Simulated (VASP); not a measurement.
Here is a VASP 6.6.1 calculation.

Contents of INCAR:

```
SYSTEM = MgSi14C16
PREC = Accurate ; ENCUT = 520
EDIFF = 1E-6 ; ISMEAR = -1
SIGMA = 0.01 ; LREAL = Auto
LASPH = .True. ; NELM = 120
ALGO = Normal ; ISIF = 2
LWAVE = .False. ; LCHARG = .True.
GGA = PE ; LELF = .True.
LVHAR = .True. ; NELECT = 124.0
NBANDS = 82 ; GGA_COMPAT = .False.
```

The input KPOINTS:

```
regular mesh
0
Gamma
  1 1 1
  0 0 0
```

The input POSCAR:

```
MgSi14C16
1.0
    6.1879230300      0.0000000600      0.0000000000
   -3.0939615600      5.3588985100      0.0000000000
    0.0000000000      0.0000000000     10.1287833600
Si Mg C
14 1 16
Direct
    0.3098500529      0.1528067717      0.9293966181
   -0.0229649812     -0.0508369394      0.1794747637
    0.3381670423      0.6545490595      0.9473868340
    0.1983935504      0.8971953806      0.4167584447
    0.0568938673      0.5472801903      0.6855123417
    0.0056516217      0.4763846516      0.2014226119
    0.8397803338      0.1641135670      0.9405696283
    0.6957019158      0.3754555072      0.4413829224
    0.4989126116      0.0221304751      0.6875593793
    0.4974489858     -0.0069490082      0.1808588391
    0.8202102934      0.6228022316      0.9661113929
    0.6946919919      0.8838207982      0.4133410550
    0.5231691771      0.5026644867      0.6959515027
    0.4750828117      0.4652006316      0.1940892534
   -0.0146015275      0.0385172439      0.6265240132
    0.3099920534      0.1633219923      0.7359267876
    0.1329020199      0.2650632382      0.2589368246
    0.0447313676      0.0932210223      0.3909344152
   -0.0206263493     -0.0337487262     -0.0149183761
    0.3841572560      0.6937020677      0.7553639690
    0.1789448708      0.8162474025      0.2397379738
   -0.0004905656      0.6087549510      0.5154460131
    0.0132188427      0.4792057536      0.0181277448
    0.8085914504      0.2628370268      0.7658046109
    0.6701089581      0.3303537017      0.2571791604
    0.5241903262      0.0354595199      0.4974371374
    0.4996614880      0.0023855593     -0.0074790819
    0.8025037850      0.5175266795      0.7894076431
    0.6343960016      0.8015217967      0.2356627558
    0.6358702713      0.6166073038      0.5226903185
    0.4779793240      0.4696067609      0.0080589146
```

Potentials or basis: VASP PAW PBE potentials, release 64 (Si, Mg, C).

Launch:

```sh
$ cat potpaw_PBE.64/Si/POTCAR potpaw_PBE.64/Mg/POTCAR potpaw_PBE.64/C/POTCAR > POTCAR
$ mpirun -np 1 vasp_gam > vasp.out
```

Q: Predict the largest force.

A: 0.024 eV/Å.

Forces on the atoms (eV/Å):
```
Si  -0.001 -0.007 -0.004
Si  -0.015 -0.006 -0.011
Si  -0.013  0.000  0.004
Si   0.003 -0.006  0.004
Si  -0.014  0.016  0.008
Si  -0.002  0.002 -0.004
Si  -0.004  0.004  0.015
Si  -0.001 -0.006 -0.003
Si   0.000 -0.001  0.007
Si   0.011  0.003  0.016
Si   0.008  0.002  0.003
Si   0.002 -0.005 -0.001
Si  -0.007  0.001  0.000
Si   0.007  0.008  0.005
Mg  -0.008  0.020 -0.008
C    0.012 -0.003  0.013
C    0.000  0.015 -0.002
C    0.003  0.003  0.019
C   -0.004 -0.004 -0.005
C   -0.003 -0.007 -0.002
C   -0.012 -0.019 -0.009
C    0.006 -0.009 -0.010
C    0.011 -0.001 -0.005
C    0.007 -0.012 -0.002
C   -0.003 -0.006 -0.007
C    0.001 -0.002 -0.004
C    0.004 -0.004 -0.019
C    0.004  0.015  0.001
C   -0.009  0.012 -0.001
C    0.014 -0.005  0.007
C    0.005  0.006 -0.006
```

Caveat: the k points lie up to 1.17 Å⁻¹ apart, too coarse for converged energies, forces and pressures; the cell carries a net charge on a neutralising background, which shifts energy and pressure.

Time and hardware: the PBE single point behind this (31 atoms in its input) took 4.4 min on one MPI rank of Intel Xeon 8481C. The host was shared with other jobs.
